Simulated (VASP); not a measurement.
Input of a VASP 6.6.1 run:

File POSCAR:

```
AlGa3N4
1.0
    5.1389202019      0.0000000000      0.0000171885
    0.0000000000      3.1634143063      0.0000000000
   -0.0036943786      0.0000000000      5.4769945779
Al Ga N
1 3 4
Direct
    0.0005828853      0.5031968302      0.6672982354
    0.4991712869      0.4959493000      0.3350606988
    0.4992511917      0.0331919849      0.8314570704
    0.9998609984     -0.0308023609      0.1661913851
    0.1194130440      0.4756348608      0.3406010344
    0.1173310426      0.0032280755      0.8259310373
    0.6202395499     -0.0031701255      0.1661937141
    0.6317500112      0.5264175485      0.6672678245
```

INCAR.step1

```
PREC     = Accurate       # precision mode
ENCUT    = 520            # plane-wave cutoff, eV
ISMEAR   = 0              # smearing method
SIGMA    = 0.05           # smearing width, eV
LREAL    = F              # projectors in reciprocal space
LASPH    = T              # aspherical terms in the spheres
NELM     = 80             # most SCF steps
NBANDS   = 41             # bands
GGA      = PE             # functional
ALGO     = Normal         # electronic algorithm
EDIFF    = 1E-4           # SCF threshold, eV
LWAVE    = T              # write WAVECAR
LCHARG   = F              # write CHGCAR
```

The input INCAR.step2:

```
PREC     = Accurate       # precision mode
ENCUT    = 520            # plane-wave cutoff, eV
EDIFF    = 1E-6           # SCF threshold, eV
ISMEAR   = 0              # smearing method
SIGMA    = 0.05           # smearing width, eV
LREAL    = F              # projectors in reciprocal space
LASPH    = T              # aspherical terms in the spheres
NELM     = 80             # most SCF steps
ALGO     = Normal         # electronic algorithm
ISIF     = 2              # what is computed and relaxed
LWAVE    = F              # write WAVECAR
LCHARG   = F              # write CHGCAR
METAGGA  = R2SCAN         # meta-GGA
LMIXTAU  = T            
NBANDS   = 41             # bands
ISTART   = 1
```

The input KPOINTS:

```
Automatic mesh
0
Gamma
  6 8 4
```

Potentials or basis: VASP PAW PBE potentials, release 64 (Al, Ga_d, N).

Launch:

```console
$ cat potpaw_PBE.64/Al/POTCAR potpaw_PBE.64/Ga_d/POTCAR potpaw_PBE.64/N/POTCAR > POTCAR
$ cp INCAR.step1 INCAR
$ mpirun -np 1 vasp_std > vasp.out
$ cp INCAR.step2 INCAR
$ mpirun -np 1 vasp_std > vasp.out
```

(1) Estimate the pressure.

(2) What does it give for the largest force?

Answers

(1) 0.6 GPa.

(2) 0.561 eV/Å.

Caveat: the cell differs from its parent crystal (atoms displaced along a vibrational mode); the PAW data sets were made with another functional, which shifts forces and pressure a little.

Cost: the r2SCAN single point behind this (8 atoms in its input) took 8.1 min on one MPI rank of Intel Xeon 6975P-C (Granite Rapids). The host was shared, so the time is rough.
